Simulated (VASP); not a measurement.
# AlN (P6_3mc) in VASP: a series of runs, part 2 of 2

VASP 6.6.1. Earlier steps stand in the parts before.

## Step 3: Single point, PBEsol

Input file INCAR:

```
SYSTEM = AlN
ALGO = Normal
EDIFF = 1E-6
ENCUT = 520
GGA = PS
GGA_COMPAT = .FALSE.
ISIF = 2
ISMEAR = -1
LASPH = .TRUE.
LCHARG = .TRUE.
LELF = .TRUE.
LREAL = .FALSE.
LVHAR = .TRUE.
LWAVE = .FALSE.
NBANDS = 16
NELM = 120
PREC = Accurate
SIGMA = 0.05
```

Input file KPOINTS:

```
k-points
0
G
  6 6 4
  0 0 0
```

Input file POSCAR:

```
AlN
1.0
    3.1138161393      0.0000000000      0.0000000000
   -1.5569080697      2.6966438794      0.0000000000
    0.0000000000      0.0000000000      4.9835290000
Al N
2 2
Direct
    0.6666667000      0.3333333000      0.4969995000
    0.3333333000      0.6666667000      0.9969995000
    0.3333333000      0.6666667000      0.3790005000
    0.6666667000      0.3333333000      0.8790005000
```

Potentials or basis: VASP PAW PBE potentials, release 64 (Al, N).

Started as:

```
$ cat potpaw_PBE.64/Al/POTCAR potpaw_PBE.64/N/POTCAR > POTCAR
$ mpirun -np 1 vasp_std > vasp.out
```

OUTCAR:

```text
SYSTEM = AlN
   EDIFF = 1E-6
   ENCUT = 520
   GGA = PS
   ISIF = 2
   ISMEAR = -1
   LASPH = .TRUE.
   LREAL = .FALSE.
   NELM = 120
   PREC = Accurate

 ion  position               nearest neighbor table
   1  0.667  0.333  0.497-   3 1.89   3 1.89   3 1.89   4 1.90   2 3.07   2 3.07   2 3.07   2 3.07
                             2 3.07   2 3.07
   2  0.333  0.667  0.997-   4 1.89   4 1.89   4 1.89   3 1.90   1 3.07   1 3.07   1 3.07   1 3.07
                             1 3.07   1 3.07
   3  0.333  0.667  0.379-   1 1.89   1 1.89   1 1.89   2 1.90
   4  0.667  0.333  0.879-   2 1.89   2 1.89   2 1.89   1 1.90

  LATTYP: Found a hexagonal cell.
 ALAT       =     3.1138161393
 C/A-ratio  =     1.6004570524

  Lattice vectors:

 A1 = (   3.1138161393,   0.0000000000,   0.0000000000)
 A2 = (  -1.5569080697,   2.6966438794,   0.0000000000)
 A3 = (   0.0000000000,   0.0000000000,   4.9835290000)

Analysis of symmetry for initial positions (statically):
=====================================================================
 Subroutine PRICEL returns:
 Original cell was already a primitive cell.

 Routine SETGRP: Setting up the symmetry group for a
 hexagonal supercell.

 Subroutine GETGRP returns: Found 12 space group operations
 (whereof  6 operations were pure point group operations)
 out of a pool of 24 trial point group operations.

The static configuration has the point symmetry C_3v.
 The point group associated with its full space group is C_6v.

Analysis of symmetry for dynamics (positions and initial velocities):
=====================================================================
 Subroutine PRICEL returns:
 Original cell was already a primitive cell.

 Routine SETGRP: Setting up the symmetry group for a
 hexagonal supercell.

 Subroutine GETGRP returns: Found 12 space group operations
 (whereof  6 operations were pure point group operations)
 out of a pool of 24 trial point group operations.

The dynamic configuration has the point symmetry C_3v.
[... 120 lines left out ...]
     AMIX_MAG =   1.60;   BMIX_MAG =  1.00
  volume/ion in A,a.u.               =      10.46        70.60
  Fermi-wavevector in a.u.,A,eV,Ry     =   1.188220  2.245411 19.209624  1.411868
  Thomas-Fermi vector in A             =   2.324355
   LORBIT       =      0    0 simple, 1 ext, 2 COOP (PROOUT), +10 PAW based schemes
   GGA     = PS    functional components
   LHFCALC =     F    Hartree Fock is set to
   AEXX    =    0.0000 exact exchange contribution
   IVDW    =     0    specifies the selected vdW correction
   LEPSILON=     F    determine dielectric tensor
   LRPA    =     F    only Hartree local field effects (RPA)
 non-spin polarized calculation
  energy-cutoff  :      520.00
  volume of cell :       41.85
 maximum number of plane-waves:      1152
 NGX is ok and might be reduce to    24

 number of electron      15.9999997 magnetization

 Free energy of the ion-electron system (eV)
  ---------------------------------------------------
  ext. energy  EPLUGINS =         0.00000000
  ---------------------------------------------------
  free energy    TOTEN  =       -31.31097521 eV

  energy without entropy =      -31.31097521  energy(sigma->0) =      -31.31097521

 E-fermi :   7.0187     XC(G=0): -11.0990

 val. band max:        6.0513623085   @ k =   0.0000   0.0000   0.0000
 cond. band min:      10.1620518456   @ k =   0.0000   0.0000   0.0000
 fundamental gap:      4.1106895371
 Fermi energy:         7.0187084553

 k-point     1 :       0.0000    0.0000    0.0000
  band No.  band energies     occupation
      1      -9.1104      2.00000
      2      -6.9306      2.00000
      3       0.0010      2.00000
      4       5.1728      2.00000
      5       5.1728      2.00000
      6       5.8270      2.00000
[... 376 lines left out ...]
      3       1.1734      2.00000
      4       1.1734      2.00000
      5       2.1332      2.00000
      6       2.1332      2.00000
[... 8 lines left out ...]
     15      19.7101      0.00000
     16      19.7101      0.00000

------------------------ aborting loop because EDIFF is reached ----------------------------------------

  FORCE on cell =-STRESS in cart. coord.  units (eV):
  Direction    XX          YY          ZZ          XY          YZ          ZX
  --------------------------------------------------------------------------------------
  -------------------------------------------------------------------------------------
  Total       -0.0028263     -0.0028263     -0.0093508      0.0000000      0.0000000      0.0000000
  in kB       -0.1082102     -0.1082102     -0.3580171      0.0000000      0.0000000      0.0000000
  external PRESSURE =      -0.1914792 kB  Pullay stress =       0.0000000 kB

 VOLUME and BASIS-vectors are now :
 -----------------------------------------------------------------------------
  energy-cutoff  :      520.00
  volume of cell :       41.85
      direct lattice vectors                 reciprocal lattice vectors
     3.113816139  0.000000000  0.000000000     0.321149341  0.185415658  0.000000000
    -1.556908070  2.696643879  0.000000000     0.000000000  0.370831317  0.000000000
     0.000000000  0.000000000  4.983529000     0.000000000  0.000000000  0.200661018

 POSITION                                       TOTAL-FORCE (eV/Angst)
 -----------------------------------------------------------------------------------
      1.55691      0.89888      2.47681        -0.000000     -0.000000     -0.000670
     -0.00000      1.79776      4.96858        -0.000000      0.000000     -0.000670
     -0.00000      1.79776      1.88876        -0.000000     -0.000000      0.000670
      1.55691      0.89888      4.38052         0.000000      0.000000      0.000670
 -----------------------------------------------------------------------------------
    total drift:                               -0.000085      0.000049      0.000435

  FREE ENERGIE OF THE ION-ELECTRON SYSTEM (eV)
  ---------------------------------------------------
  free  energy   TOTEN  =       -31.3109752107 eV

  energy  without entropy=      -31.3109752107  energy(sigma->0) =      -31.31097521
```

stdout:

```text
POSCAR found type information on POSCAR AlN
 POSCAR found :  2 types and       4 ions
 scaLAPACK will be used
 -----------------------------------------------------------------------------
|                                                                             |
|                                                                             |
|     You enforced a specific xc type in the INCAR file but a different       |
|     I HOPE YOU KNOW WHAT YOU ARE DOING!                                     |
|                                                                             |
 -----------------------------------------------------------------------------

 LDA part: xc-table for (Slater+PW92), standard interpolation
 POSCAR, INCAR and KPOINTS ok, starting setup
 FFT: planning ... GRIDC
 FFT: planning ... GRID_SOFT
 FFT: planning ... GRID
 WAVECAR not read
 entering main loop
```

Wall time 8.7 s (1 thread of Intel Xeon 8481C, shared host); peak memory 0.15 GiB.

What came out:

```yaml
Free_energy: -31.3110 eV
Pressure: 0.0 GPa
Band_gap_on_the_k_mesh: 4.11 eV
```

Caveat: the PAW data sets were made with another functional, which shifts forces and pressure a little.

## Step 4: Single point, PBEsol

Input file INCAR:

```
SYSTEM = AlN
PREC = Accurate
ENCUT = 520
EDIFF = 1E-6
ISMEAR = -1
SIGMA = 0.05
LREAL = .FALSE.
LASPH = .TRUE.
NELM = 120
ALGO = Normal
ISIF = 2
LWAVE = .FALSE.
LCHARG = .FALSE.
GGA = PS
NBANDS = 16
GGA_COMPAT = .FALSE.
```

Input file KPOINTS:

```
regular mesh
0
G
  6 6 4
  0 0 0
```

Input file POSCAR:

```
AlN
1.0
    3.1138160000      0.0000000000      0.0000000000
   -1.5569080000      2.6966440000      0.0000000000
    0.0000000000      0.0000000000      4.9835290000
Al N
2 2
Direct
    0.6666670000      0.3333330000      0.4969990000
    0.3333330000      0.6666670000      0.9970000000
    0.3333330000      0.6666670000      0.3790010000
    0.6666670000      0.3333330000      0.8790000000
```

Potentials or basis: VASP PAW PBE potentials, release 64 (Al, N).

Started as:

```
$ cat potpaw_PBE.64/Al/POTCAR potpaw_PBE.64/N/POTCAR > POTCAR
$ mpirun -np 1 vasp_std > vasp.out
```

OUTCAR:

```text
SYSTEM = AlN
   PREC = Accurate
   ENCUT = 520
   EDIFF = 1E-6
   ISMEAR = -1
   LREAL = .FALSE.
   LASPH = .TRUE.
   NELM = 120
   ISIF = 2
   GGA = PS

 ion  position               nearest neighbor table
   1  0.667  0.333  0.497-   3 1.89   3 1.89   3 1.89   4 1.90   2 3.07   2 3.07   2 3.07   2 3.07
                             2 3.07   2 3.07
   2  0.333  0.667  0.997-   4 1.89   4 1.89   4 1.89   3 1.90   1 3.07   1 3.07   1 3.07   1 3.07
                             1 3.07   1 3.07
   3  0.333  0.667  0.379-   1 1.89   1 1.89   1 1.89   2 1.90
   4  0.667  0.333  0.879-   2 1.89   2 1.89   2 1.89   1 1.90

  LATTYP: Found a hexagonal cell.
 ALAT       =     3.1138160000
 C/A-ratio  =     1.6004571240

  Lattice vectors:

 A1 = (   3.1138160000,   0.0000000000,   0.0000000000)
 A2 = (  -1.5569080000,   2.6966440000,   0.0000000000)
 A3 = (   0.0000000000,   0.0000000000,   4.9835290000)

Analysis of symmetry for initial positions (statically):
=====================================================================
 Subroutine PRICEL returns:
 Original cell was already a primitive cell.

 Routine SETGRP: Setting up the symmetry group for a
 hexagonal supercell.

 Subroutine GETGRP returns: Found 12 space group operations
 (whereof  6 operations were pure point group operations)
 out of a pool of 24 trial point group operations.

The static configuration has the point symmetry C_3v.
 The point group associated with its full space group is C_6v.

Analysis of symmetry for dynamics (positions and initial velocities):
=====================================================================
 Subroutine PRICEL returns:
 Original cell was already a primitive cell.

 Routine SETGRP: Setting up the symmetry group for a
 hexagonal supercell.

 Subroutine GETGRP returns: Found 12 space group operations
 (whereof  6 operations were pure point group operations)
 out of a pool of 24 trial point group operations.

The dynamic configuration has the point symmetry C_3v.
[... 120 lines left out ...]
     AMIX_MAG =   1.60;   BMIX_MAG =  1.00
  volume/ion in A,a.u.               =      10.46        70.60
  Fermi-wavevector in a.u.,A,eV,Ry     =   1.188220  2.245411 19.209624  1.411868
  Thomas-Fermi vector in A             =   2.324355
   LORBIT       =      0    0 simple, 1 ext, 2 COOP (PROOUT), +10 PAW based schemes
   GGA     = PS    functional components
   LHFCALC =     F    Hartree Fock is set to
   AEXX    =    0.0000 exact exchange contribution
   IVDW    =     0    specifies the selected vdW correction
   LEPSILON=     F    determine dielectric tensor
   LRPA    =     F    only Hartree local field effects (RPA)
 non-spin polarized calculation
  energy-cutoff  :      520.00
  volume of cell :       41.85
 maximum number of plane-waves:      1152
 NGX is ok and might be reduce to    24

 number of electron      15.9999997 magnetization

 Free energy of the ion-electron system (eV)
  ---------------------------------------------------
  ext. energy  EPLUGINS =         0.00000000
  ---------------------------------------------------
  free energy    TOTEN  =       -31.31096892 eV

  energy without entropy =      -31.31096892  energy(sigma->0) =      -31.31096892

 E-fermi :   7.0187     XC(G=0): -11.0990

 val. band max:        6.0513628551   @ k =   0.0000   0.0000   0.0000
 cond. band min:      10.1620522485   @ k =   0.0000   0.0000   0.0000
 fundamental gap:      4.1106893933
 Fermi energy:         7.0187136405

 k-point     1 :       0.0000    0.0000    0.0000
  band No.  band energies     occupation
      1      -9.1104      2.00000
      2      -6.9306      2.00000
      3       0.0010      2.00000
      4       5.1728      2.00000
      5       5.1728      2.00000
      6       5.8270      2.00000
[... 376 lines left out ...]
      3       1.1734      2.00000
      4       1.1734      2.00000
      5       2.1331      2.00000
      6       2.1333      2.00000
[... 8 lines left out ...]
     15      19.7100      0.00000
     16      19.7101      0.00000

------------------------ aborting loop because EDIFF is reached ----------------------------------------

  FORCE on cell =-STRESS in cart. coord.  units (eV):
  Direction    XX          YY          ZZ          XY          YZ          ZX
  --------------------------------------------------------------------------------------
  -------------------------------------------------------------------------------------
  Total       -0.0028067     -0.0028067     -0.0093357      0.0000000      0.0000000      0.0000000
  in kB       -0.1074601     -0.1074602     -0.3574401      0.0000000      0.0000000      0.0000000
  external PRESSURE =      -0.1907868 kB  Pullay stress =       0.0000000 kB

 VOLUME and BASIS-vectors are now :
 -----------------------------------------------------------------------------
  energy-cutoff  :      520.00
  volume of cell :       41.85
      direct lattice vectors                 reciprocal lattice vectors
     3.113816000  0.000000000  0.000000000     0.321149355  0.185415650  0.000000000
    -1.556908000  2.696644000  0.000000000     0.000000000  0.370831300  0.000000000
     0.000000000  0.000000000  4.983529000     0.000000000  0.000000000  0.200661018

 POSITION                                       TOTAL-FORCE (eV/Angst)
 -----------------------------------------------------------------------------------
      1.55691      0.89888      2.47681         0.000000      0.000000     -0.000664
     -0.00000      1.79776      4.96858         0.000000     -0.000000     -0.000664
     -0.00000      1.79776      1.88876         0.000000      0.000000      0.000664
      1.55691      0.89888      4.38052        -0.000000     -0.000000      0.000664
 -----------------------------------------------------------------------------------
    total drift:                               -0.000853      0.000492      0.000444

  FREE ENERGIE OF THE ION-ELECTRON SYSTEM (eV)
  ---------------------------------------------------
  free  energy   TOTEN  =       -31.3109689202 eV

  energy  without entropy=      -31.3109689201  energy(sigma->0) =      -31.31096892
```

OSZICAR:

```text
N       E                     dE             d eps       ncg     rms          rms(c)
DAV:   1     0.421629195534E+02    0.42163E+02   -0.73492E+03   672   0.898E+02
DAV:   2    -0.323084273447E+02   -0.74471E+02   -0.68431E+02   960   0.188E+02
DAV:   3    -0.357377667090E+02   -0.34293E+01   -0.34213E+01   832   0.420E+01
DAV:   4    -0.357577993604E+02   -0.20033E-01   -0.20032E-01   840   0.364E+00
DAV:   5    -0.357580614819E+02   -0.26212E-03   -0.26212E-03   864   0.416E-01    0.117E+01
DAV:   6    -0.313627755555E+02    0.43953E+01   -0.95610E+00   792   0.223E+01    0.418E+00
DAV:   7    -0.313483271214E+02    0.14448E-01   -0.61671E-01   728   0.546E+00    0.289E+00
DAV:   8    -0.313155119782E+02    0.32815E-01   -0.72072E-02   736   0.227E+00    0.595E-01
DAV:   9    -0.313106767480E+02    0.48352E-02   -0.12495E-02   832   0.832E-01    0.250E-01
DAV:  10    -0.313110477845E+02   -0.37104E-03   -0.15015E-03   736   0.246E-01    0.156E-01
DAV:  11    -0.313109704381E+02    0.77346E-04   -0.12554E-04   760   0.819E-02    0.335E-02
DAV:  12    -0.313109694285E+02    0.10095E-05   -0.57190E-06   808   0.204E-02    0.568E-03
DAV:  13    -0.313109689202E+02    0.50834E-06   -0.22836E-06   712   0.112E-02
   1 F= -.31310969E+02 E0= -.31310969E+02  d E =-.711133E-10
```

stdout:

```text
POSCAR found type information on POSCAR AlN
 POSCAR found :  2 types and       4 ions
 scaLAPACK will be used
 -----------------------------------------------------------------------------
|                                                                             |
|                                                                             |
|     You enforced a specific xc type in the INCAR file but a different       |
|     I HOPE YOU KNOW WHAT YOU ARE DOING!                                     |
|                                                                             |
 -----------------------------------------------------------------------------

 LDA part: xc-table for (Slater+PW92), standard interpolation
 POSCAR, INCAR and KPOINTS ok, starting setup
 FFT: planning ... GRIDC
 FFT: planning ... GRID_SOFT
 FFT: planning ... GRID
 WAVECAR not read
 entering main loop
```

It took 7.2 s on 1 thread of Intel Xeon 8481C, shared host; peak memory 0.15 GiB.

Results:

* Free energy: -31.3110 eV
* Pressure: 0.0 GPa
* Band gap on the k mesh: 4.11 eV

Caveat: the PAW data sets were made with another functional, which shifts forces and pressure a little.
